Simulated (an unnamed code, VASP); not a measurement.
## Two plane-wave programs on Ga

```
Ga
1.0
     4.36172    0.00000    0.00000
     0.00000    4.36172    0.00000
     0.00000    0.00000    4.36172
Ga
4
Cartesian
  3.8165 0.5452 2.7261
  1.6356 1.6356 1.6356
  0.5452 2.7261 3.8165
  2.7261 3.8165 0.5452
```

Alike in both runs: functional PBE; k mesh 4 × 4 × 4; occupations gaussian, width 0.1 eV; no spin polarisation.

The unnamed code relaxed the structure, and its values are those at the end. VASP's run is a single point on that final structure, the one shown.

|  | VASP | unnamed code |
| --- | --- | --- |
| version | VASP 6.6.1 | unnamed code |
| potentials or method | VASP PAW PBE potentials, release 64 (Ga_d) | scalar-relativistic, plane waves, PAW |
| plane-wave cutoff (eV) | 520 | 420 |
| valence electrons in the cell | 52 | 52 |

|  | VASP | unnamed code | unnamed code less VASP |
| --- | --- | --- | --- |
| gap on the k mesh at the Fermi level (eV) | none | none | - |
| pressure (GPa) | 0.4 | 0.3 | -0.14 |

A gap of «none» marks a metal or a gap that the smearing closes.

The k mesh is coarse, so the values compare programs but aren't converged.

Cost of the runs:

- unnamed code: 7.3 s of wall time on 1 thread of an Arm Neoverse V2, started by `dft run input.yaml --threads 1 --pin off --max-ram 2560MiB --backend cpu --events-out ev --progress --plain --runs-dir out`.

Each time is that of a single run on a host shared with other jobs, which can slow it. The unnamed code's time covers its whole relaxation, of 4 steps. The unnamed code was a development build. These times show the scale of the cost.
